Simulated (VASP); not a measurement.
# SiC12 in VASP: further runs

The runs below take SiC12 through single point, with PBE+D3(BJ).

Everything below comes from runs of VASP 6.6.1. Logs are shortened: lines on timing, memory, paths and dates and some standing lists are left out, and cuts for length are marked.

### 1 The cell of the first run

The cell holds a slab with vacuum, 13 atoms: a = 4.931 Å, b = 3.612 Å, c = 22.336 Å, α = 90.00°, β = 90.00°, γ = 109.96°.

### 2 Single point, PBE+D3(BJ), collinear spin

The input, INCAR:

```
ALGO = Normal
DIPOL = 0.5 0.5 0.309
EDIFF = 1E-7
ENCUT = 520
GGA = PE
IDIPOL = 3
ISIF = 2
ISMEAR = 0
ISPIN = 2
IVDW = 12
KPAR = 4
LASPH = T
LCHARG = F
LDIPOL = T
LORBIT = 11
LREAL = F
LWAVE = F
MAGMOM = 0 0 0 0 0 0 0 0 0 0 0 0 2
NBANDS = 42
NELM = 150
PREC = Accurate
SIGMA = 0.05
```

The input, KPOINTS:

```
k-points
0
Gamma
  6 8 1
```

The input, POSCAR:

```
SiC12
1.0
    4.9311586499      0.0000000000      0.0000000000
   -1.2327896625      3.3947778379      0.0000000000
    0.0000000000      0.0000000000     22.3359273566
C Si
12 1
Direct
    0.2500000000      0.0000000000      0.1790836770
    0.7500000000      0.0000000000      0.1790836770
    0.0000000000      0.0000000000      0.2109204464
    0.5000000000      0.0000000000      0.2109204464
    0.0000000000      0.0000000000      0.2746309355
    0.5000000000      0.0000000000      0.2746309355
    0.2500000000      0.0000000000      0.3057016522
    0.7500000000      0.0000000000      0.3057016522
    0.2500000000      0.0000000000      0.3723849422
    0.7500000000      0.0000000000      0.3723849422
    0.0000000000      0.0000000000      0.4000696821
    0.5000000000      0.0000000000      0.4000696821
    0.0833333333      0.1250000000      0.5254282560
```

Potentials or basis: VASP PAW PBE potentials, release 64 (C, Si).

Started as:

```console
$ cat potpaw_PBE.64/C/POTCAR potpaw_PBE.64/Si/POTCAR > POTCAR
$ mpirun -np 4 vasp_std > vasp.out
```

OUTCAR:

```text
EDIFF = 1E-7
   ENCUT = 520
   GGA = PE
   ISIF = 2
   ISMEAR = 0
   ISPIN = 2
   IVDW = 12
   LASPH = T
   LORBIT = 11
   LREAL = F
   NELM = 150
   PREC = Accurate
 IVDW          = 12

 ion  position               nearest neighbor table
   1  0.250  0.000  0.179-   3 1.42   4 1.42
   2  0.750  0.000  0.179-   3 1.42   4 1.42
   3  0.000  0.000  0.211-   5 1.42   2 1.42   1 1.42
   4  0.500  0.000  0.211-   6 1.42   2 1.42   1 1.42
   5  0.000  0.000  0.275-   7 1.41   8 1.41   3 1.42
   6  0.500  0.000  0.275-   7 1.41   8 1.41   4 1.42
   7  0.250  0.000  0.306-   5 1.41   6 1.41   9 1.49
   8  0.750  0.000  0.306-   5 1.41   6 1.41  10 1.49
   9  0.250  0.000  0.372-  11 1.38  12 1.38   7 1.49
  10  0.750  0.000  0.372-  11 1.38  12 1.38   8 1.49
  11  0.000  0.000  0.400-   9 1.38  10 1.38
  12  0.500  0.000  0.400-   9 1.38  10 1.38
  13  0.083  0.125  0.525-

  Warning from LATTYP: Monoclinic adjustment (A1->A3, A2->A1, A3->A2)!
  LATTYP: Found a simple monoclinic cell.
 ALAT       =     3.6116875447
 B/A-ratio  =     6.1843465361
 C/A-ratio  =     1.3653336810
 COS(beta)  =    -0.3413334202

  Lattice vectors:

 A1 = (  -1.2327896625,   3.3947778379,   0.0000000000)
 A2 = (   0.0000000000,   0.0000000000,  22.3359273566)
 A3 = (   4.9311586499,   0.0000000000,   0.0000000000)

Analysis of symmetry for initial positions (statically):
=====================================================================
 Subroutine PRICEL returns:
 Original cell was already a primitive cell.

 Routine SETGRP: Setting up the symmetry group for a
 simple monoclinic supercell.

 Subroutine GETGRP returns: Found  1 space group operations
 (whereof  1 operations were pure point group operations)
 out of a pool of  4 trial point group operations.

The static configuration has the point symmetry C_1 .

Analysis of symmetry for dynamics (positions and initial velocities):
=====================================================================
 Subroutine PRICEL returns:
 Original cell was already a primitive cell.

 Routine SETGRP: Setting up the symmetry group for a
 simple monoclinic supercell.

 Subroutine GETGRP returns: Found  1 space group operations
 (whereof  1 operations were pure point group operations)
[... 206 lines left out ...]
      3     -16.8011      1.00000
      4     -16.5500      1.00000
      5     -16.4308      1.00000
      6     -14.8551      1.00000
[... 973 lines left out ...]
     37       4.5751      0.00000
     38       5.4488      0.00000

 [... further k-points ...]

 spin component 2

 k-point     1 :       0.0000    0.0000    0.0000
  band No.  band energies     occupation
      1     -20.8919      1.00000
      2     -19.3018      1.00000
      3     -16.9913      1.00000
      4     -16.6227      1.00000
      5     -16.4880      1.00000
      6     -15.0109      1.00000
[... 973 lines left out ...]
     37       4.5030      0.00000
     38       5.4559      0.00000

 [... further k-points ...]

 [bands above 38 left out]

------------------------ aborting loop because EDIFF is reached ----------------------------------------

 vacuum level on the upper side and lower side of the slab       (xc-potential included)        -0.981         1.003

 Edisp (eV)   -1.68385

 E8    (eV) :    -0.5163

  FORCE on cell =-STRESS in cart. coord.  units (eV):
  Direction    XX          YY          ZZ          XY          YZ          ZX
  --------------------------------------------------------------------------------------
  -------------------------------------------------------------------------------------
  Total      -2.33611    -3.20290    -4.97849     0.72496    -0.90977     0.00838
  in kB     -10.01012   -13.72427   -21.33262     3.10644    -3.89831     0.03593
  external pressure =      -15.02 kB  Pullay stress =        0.00 kB

 VOLUME and BASIS-vectors are now :
 -----------------------------------------------------------------------------
  energy-cutoff  :      520.00
  volume of cell :      373.91
      direct lattice vectors                 reciprocal lattice vectors
     4.931158650  0.000000000  0.000000000     0.202792096  0.073642522  0.000000000
    -1.232789663  3.394777838  0.000000000     0.000000000  0.294570086  0.000000000
     0.000000000  0.000000000 22.335927357     0.000000000  0.000000000  0.044770919

 POSITION                                       TOTAL-FORCE (eV/Angst)
 -----------------------------------------------------------------------------------
      1.23279      0.00000      4.00000        -0.069143      0.018201      0.884787
      3.69837      0.00000      4.00000         0.033199     -0.004457      2.609904
      0.00000      0.00000      4.71110         0.328123     -0.018561     -3.122430
      2.46558      0.00000      4.71110        -0.302165      0.009077     -3.140265
      0.00000      0.00000      6.13414        -0.150478     -0.023131      1.219585
      2.46558      0.00000      6.13414         0.209044      0.023173      1.091210
      1.23279      0.00000      6.82813         0.083717     -0.057676      0.541403
      3.69837      0.00000      6.82813        -0.133262     -0.032062      0.526984
      1.23279      0.00000      8.31756         0.007454     -0.035487     -1.585184
      3.69837      0.00000      8.31756        -0.080602      0.003582     -1.062238
      0.00000      0.00000      8.93593         0.233758      0.472148      3.428559
      2.46558      0.00000      8.93593        -0.143446      0.034811      1.112307
      0.25683      0.42435     11.73593        -0.016198     -0.389620     -2.504624
 -----------------------------------------------------------------------------------
    total drift:                               -0.000073     -0.000053     -0.000190

  FREE ENERGIE OF THE ION-ELECTRON SYSTEM (eV)
  ---------------------------------------------------
  free  energy   TOTEN  =      -103.3837010767 eV

  energy  without entropy=     -103.3752759909  energy(sigma->0) =     -103.37948853

 vacuum level on the upper side and lower side of the slab         2.245         4.322

 total charge

# of ion       s       p       d       tot
------------------------------------------
    1        0.898   1.541   0.000   2.439
    2        0.886   1.530   0.000   2.416
    3        0.866   1.770   0.000   2.637
    4        0.865   1.771   0.000   2.637
    5        0.871   1.784   0.000   2.656
    6        0.870   1.786   0.000   2.656
    7        0.863   1.752   0.000   2.615
    8        0.867   1.745   0.000   2.612
    9        0.870   1.788   0.000   2.658
   10        0.870   1.788   0.000   2.657
   11        0.890   1.616   0.000   2.506
   12        0.899   1.607   0.000   2.506
   13        0.949   0.480   0.000   1.428
--------------------------------------------------
tot         11.466  20.958   0.000  32.424

 magnetization (x)

# of ion       s       p       d       tot
------------------------------------------
    1       -0.010  -0.027   0.000  -0.036
    2       -0.089  -0.409   0.000  -0.498
    3       -0.003  -0.004   0.000  -0.007
    4       -0.004  -0.002   0.000  -0.006
    5       -0.005  -0.028   0.000  -0.034
    6       -0.005  -0.020   0.000  -0.025
    7       -0.005  -0.021   0.000  -0.027
    8       -0.002  -0.008   0.000  -0.010
    9       -0.002  -0.003   0.000  -0.005
   10       -0.001  -0.001   0.000  -0.002
   11       -0.005  -0.008   0.000  -0.013
   12       -0.038  -0.232   0.000  -0.270
   13        0.001   0.063   0.000   0.064
--------------------------------------------------
tot         -0.167  -0.701   0.000  -0.868
```

OSZICAR:

```text
N       E                     dE             d eps       ncg     rms          rms(c)
DAV:   1     0.350194249383E+03    0.35019E+03   -0.20710E+04  4384   0.984E+02
DAV:   2    -0.556745050422E+02   -0.40587E+03   -0.37720E+03  6050   0.228E+02
DAV:   3    -0.110733931438E+03   -0.55059E+02   -0.54187E+02  5198   0.856E+01
DAV:   4    -0.112449925232E+03   -0.17160E+01   -0.17075E+01  5616   0.185E+01
[... 42 lines left out ...]
DAV:  47    -0.101699773799E+03   -0.10918E-03   -0.57895E-06  4990   0.658E-03    0.132E-02
DAV:  48    -0.101699824614E+03   -0.50815E-04   -0.37712E-06  4978   0.562E-03    0.521E-03
DAV:  49    -0.101699845164E+03   -0.20550E-04   -0.67217E-07  4576   0.271E-03    0.345E-03
DAV:  50    -0.101699851783E+03   -0.66187E-05   -0.41261E-07  4102   0.192E-03    0.341E-03
DAV:  51    -0.101699851849E+03   -0.66803E-07   -0.13576E-07  3848   0.135E-03
   1 F= -.10338370E+03 E0= -.10337949E+03  d E =-.842509E-02  mag=    -1.3329
```

Run time: 14 min. Hardware: 4 MPI ranks of Intel Xeon Platinum 8375C at 2.90GHz (Ice Lake), shared host; peak memory 0.99 GiB.

What came out:

- Free energy: -103.3837 eV
- Largest force: 3.469 eV/Å
- Net moment: -1.33 μB per cell
- Site moments: C -0.04, -0.50, -0.01, -0.03, -0.00, -0.27 (each value once); Si +0.06 μB
- Valence electrons inside the program's atomic spheres: C 2.44, 2.42, 2.64, 2.66, 2.62, 2.61, 2.51 (each value once); Si 1.43
- Dispersion energy per atom: -0.130 eV

Forces on the atoms (eV/Å):
```
C   -0.069  0.018  0.885
C    0.033 -0.004  2.610
C    0.328 -0.019 -3.122
C   -0.302  0.009 -3.140
C   -0.150 -0.023  1.220
C    0.209  0.023  1.091
C    0.084 -0.058  0.541
C   -0.133 -0.032  0.527
C    0.007 -0.035 -1.585
C   -0.081  0.004 -1.062
C    0.234  0.472  3.429
C   -0.143  0.035  1.112
Si  -0.016 -0.390 -2.505
```

Caveat: a moment this small can come from the mesh or the smearing.

(Part 1 of 2 ends here.)
